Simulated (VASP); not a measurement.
CdS: single point with PBE

The system is CdS.

```
Cd S
1.0
     4.19682    0.00000    0.00000
    -2.09841    3.63455    0.00000
     0.00000    0.00000    6.82972
Cd S
2 2
Direct
  0.66667 0.33333 0.50023
  0.33333 0.66667 0.00023
  0.66667 0.33333 0.87677
  0.33333 0.66667 0.37677
```

```yaml
Program: VASP 6.6.1
Task: single point
Functional: PBE
Potentials_or_basis: VASP PAW PBE potentials, release 64 (Cd, S)
Cutoff: 500 eV
k_mesh: 9 × 9 × 4
Occupations: gaussian, width 0.02 eV
Spin: no spin polarisation
Dipole_correction: no
Further_INCAR_settings: ALGO = Normal; EDIFF = 1e-06; NBANDS = 26
```

* Pressure: 0.3 GPa
* Band gap on the k mesh: 1.11 eV

Levels at points of the mesh, in eV from the valence-band top:
```tsv
k point	band 15	band 16	band 17	band 18	band 19	band 20	band 21	band 22
(0.00, 0.00, 0.00)	-0.69	-0.04	0.00	0.00	1.11	2.74	6.48	6.48
(0.00, 0.00, 0.50)	-0.36	-0.36	-0.36	-0.36	2.76	2.76	6.14	6.14
```

It took 85 s on 1 thread of Intel Xeon 8259CL, on a shared host, peak memory 0.25 GiB.
